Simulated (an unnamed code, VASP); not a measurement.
## Cu: VASP beside the unnamed code

```xyz
2
Lattice="0.0000 -4.1804 0.0000 4.1804 0.0000 0.0000 -2.0902 2.0902 6.4883" Properties=species:S:1:pos:R:3 pbc="T T T"
Cu    2.0902    0.0000    0.0000
Cu    0.0000   -2.0902    0.0000
```

Alike in both runs: task single point; functional PBEsol; k mesh 8 × 8 × 8; occupations gaussian, width 0.1 eV; collinear spin.

|  | VASP | unnamed code |
| --- | --- | --- |
| version | VASP 6.6.1 | unnamed code |
| potentials or method | VASP PAW PBE potentials, release 64 (Cu) | scalar-relativistic, plane waves, PAW |
| plane-wave cutoff (eV) | 520 | 420 |
| valence electrons in the cell | 22 | 38 |

|  | VASP | unnamed code | unnamed code less VASP |
| --- | --- | --- | --- |
| gap on the k mesh at the Fermi level (eV) | none | none | - |
| net moment per atom (μB) | 0.00 | 0.00 | 0.000 |

VASP's potentials were made for PBE, not for PBEsol. A gap of «none» marks a metal or a gap that the smearing closes. VASP's potentials hold 22 valence electrons a cell and the unnamed code's 38, so a difference there can come from the potentials and not from the codes. The unnamed code's warnings: seeded moment not kept.

Time and hardware:

|  | VASP | unnamed code |
| --- | --- | --- |
| wall time | not given | 12 s |
| run on | 1 core | 2 threads |
| processor | virtual AMD Turin | Intel Xeon Platinum 8488C (Sapphire Rapids) |
| launch command | `mpirun -np 1 vasp_std > vasp.out` | `dft run input.yaml --threads 2 --pin off --max-ram 4096MiB --backend cpu --events-out ev --progress --plain --runs-dir out` |

Each run was timed once on a shared host, so it is rough. A time includes anything else that the run computed. The unnamed code was a development build. These times show the scale of the cost.
